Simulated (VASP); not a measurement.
A run of VASP 6.6.1:

File INCAR:

```
ALGO = Normal ; EDIFF = 1E-6
ENCUT = 500 ; GGA = PE
GGA_COMPAT = False ; ISIF = 2
ISMEAR = 0 ; LASPH = True
LCHARG = False ; LREAL = False
LWAVE = False ; NBANDS = 28
NELM = 120 ; PREC = Accurate
SIGMA = 0.1
```

KPOINTS

```
k-points
0
Gamma
  4 4 4
```

POSCAR

```
SnTe
1.0
    4.5331959433      0.0000000000      0.0000000000
    0.0000000000      4.5331959433      0.0000000000
    0.0000000000      0.0000000000      6.4109071428
Sn Te
2 2
Direct
    0.0000000000      0.0000000000      0.0000000000
    0.5000000000      0.5000000000      0.5000000000
    0.5000000000      0.5000000000      0.0000000000
    0.0000000000      0.0000000000      0.5000000000
```

Potentials or basis: VASP PAW PBE potentials, release 64 (Sn_d, Te).

Launch:

```bash
$ cat potpaw_PBE.64/Sn_d/POTCAR potpaw_PBE.64/Te/POTCAR > POTCAR
$ mpirun -np 1 vasp_std > vasp.out
```

Hardware: 1 thread of Intel Xeon 8481C, on a shared host.

Estimate the wall time of this run.

It took 51 s on 1 thread of Intel Xeon 8481C, on a shared host, peak memory 0.27 GiB. Counts: scf iterations 14, k points 18.
